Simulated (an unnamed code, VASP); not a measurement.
**LiCl in VASP and in the unnamed code**

```xyz
2
Lattice="0.0000 2.6838 2.6838 2.6838 0.0000 2.6838 2.6838 2.6838 0.0000" Properties=species:S:1:pos:R:3 pbc="T T T"
Li    0.0000    0.0000    0.0000
Cl    2.6838    2.6838    2.6838
```

Change from the starting cell: hydrostatic strain +5.0%.

Alike in both runs: task single point; functional HSE06; k mesh 6 × 6 × 6; no spin polarisation.

|  | VASP | unnamed code |
| --- | --- | --- |
| version | VASP 6.6.1 | unnamed code |
| potentials or method | VASP PAW PBE potentials, release 64 (Li_sv, Cl) | plane waves, PAW |
| plane-wave cutoff (eV) | 520 | 420 |
| occupations | gaussian, width 0.01 eV | fixed |
| valence electrons in the cell | 10 | 10 |

|  | VASP | unnamed code | unnamed code less VASP |
| --- | --- | --- | --- |
| gap on the k mesh at the Fermi level (eV) | 6.98 | 6.98 | -0.006 |

The unnamed code's warnings: stress exchange threshold loose, stress scf threshold loose.

Noted on VASP's run: the cutoff is under 1.25 times that of the potentials, so the pressure is a little rough.

How long it took:

- unnamed code: 17 s of wall time on 2 threads of an Arm Neoverse V2, started by `dft run input.yaml --threads 2 --pin off --max-ram 2211MiB --backend cpu --events-out ev --progress --plain --runs-dir out`.

Each time is that of a single run on a host shared with other jobs, which can slow it. A time includes anything else that the run computed. The unnamed code was a development build.
